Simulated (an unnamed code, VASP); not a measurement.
**One calculation of BeCdO2, two programs**

Contents of POSCAR:

```
BeCdO2
1.0
    3.1433069937      0.0000000000      0.0000000000
    0.0000000000      3.1433069937      0.0000000000
    0.0000000000      0.0000000000      4.5464523523
Be O Cd
1 2 1
Direct
    0.0000000000      0.0000000000      0.0000000000
    0.0000000000      0.5000000000      0.1687808397
    0.5000000000      0.0000000000      0.8312191603
    0.5000000000      0.5000000000      0.5000000000
```

INCAR.step1

```
ALGO     = Normal         # electronic algorithm
EDIFF    = 1E-4           # SCF threshold, eV
ENCUT    = 520            # plane-wave cutoff, eV
GGA      = PE             # functional
ISMEAR   = 0              # smearing method
LASPH    = T              # aspherical terms in the spheres
LCHARG   = F              # write CHGCAR
LREAL    = F              # projectors in reciprocal space
LWAVE    = T              # write WAVECAR
NBANDS   = 21             # bands
NELM     = 100            # most SCF steps
PREC     = Accurate       # precision mode
SIGMA    = 0.01           # smearing width, eV
```

INCAR.step2

```
ALGO     = Normal         # electronic algorithm
EDIFF    = 1E-7           # SCF threshold, eV
ENCUT    = 520            # plane-wave cutoff, eV
ISIF     = 2              # what is computed and relaxed
ISMEAR   = 0              # smearing method
ISTART   = 1            
LASPH    = T              # aspherical terms in the spheres
LCHARG   = F              # write CHGCAR
LMIXTAU  = T            
LREAL    = F              # projectors in reciprocal space
LWAVE    = F              # write WAVECAR
METAGGA  = R2SCAN         # meta-GGA
NBANDS   = 21             # bands
NELM     = 100            # most SCF steps
PREC     = Accurate       # precision mode
SIGMA    = 0.01           # smearing width, eV
```

Contents of KPOINTS:

```
k-points
0
Gamma
  8 8 6
```

Input for the unnamed code:

```yaml
crystal:
  lattice:
    - [3.1433069937, 0.0, 0.0]
    - [0.0, 3.1433069937, 0.0]
    - [0.0, 0.0, 4.5464523523]
  atoms:
    - { symbol: Be, position: [0.0, 0.0, 0.0] }
    - { symbol: O, position: [0.0, 0.5, 0.1687808397] }
    - { symbol: Cd, position: [0.5, 0.5, 0.5] }
    - { symbol: O, position: [0.5, 0.0, 0.8312191603] }
kpoints:
  mp_grid: { grid: [8, 8, 6] }
  band_path:
    path:
      - [0.0, 0.0, 0.0]
      - [0.0, 0.5, 0.0]
      - [0.5, 0.5, 0.0]
      - [0.0, 0.0, 0.5]
      - [0.0, 0.5, 0.5]
      - [0.5, 0.5, 0.5]
    npoints: 1
hamiltonian:
  xc: r2scan
scf:
  occupations: { method: fixed }
  n_extra_bands: 5
output:
  forces: true
  stress: true
  eigenvalues: true
  write_density: true
  write_potential: true
  elf: true
  volumetric_format: npy
```

Change from the starting cell: epitaxial xy strain +5.4%.

Alike in both runs: task single point; functional r2SCAN; k mesh 8 × 8 × 6; no spin polarisation.

|  | VASP | unnamed code |
| --- | --- | --- |
| version | VASP 6.6.1 | unnamed code |
| potentials or method | VASP PAW PBE potentials, release 64 (Be, O, Cd) | plane waves, PAW |
| plane-wave cutoff (eV) | 520 | 500 |
| occupations | gaussian, width 0.01 eV | fixed |
| valence electrons in the cell | 26 | 34 |

```csv
,VASP,unnamed code,unnamed code less VASP
gap on the k mesh at the Fermi level (eV),1.42,1.41,-0.007
pressure (GPa),-3.6,-5.0,-1.48
rms of the force components (eV/Å),0.051,0.000,-0.0510
```

VASP's potentials were made for PBE, not for r2SCAN. VASP's potentials hold 26 valence electrons a cell and the unnamed code's 34, so a difference there can come from the potentials and not from the codes.

Cost of the runs:

|  | unnamed code | VASP |
| --- | --- | --- |
| wall time | 3.5 s | not given |
| run on | 4 threads | 1 core |
| processor | Intel Xeon Platinum 8488C (Sapphire Rapids) | Intel Xeon 6975P-C (Granite Rapids) |
| launch command | `dft run input.yaml --threads 4 --pin off --max-ram 3686MiB --backend cpu --events-out ev --progress --plain --runs-dir out` | `mpirun -np 1 vasp_std > vasp.out` |

Each run was timed once on a host shared with other jobs, which can slow it. A time includes anything else that the run computed. The unnamed code was a development build. These times show the scale of the cost.
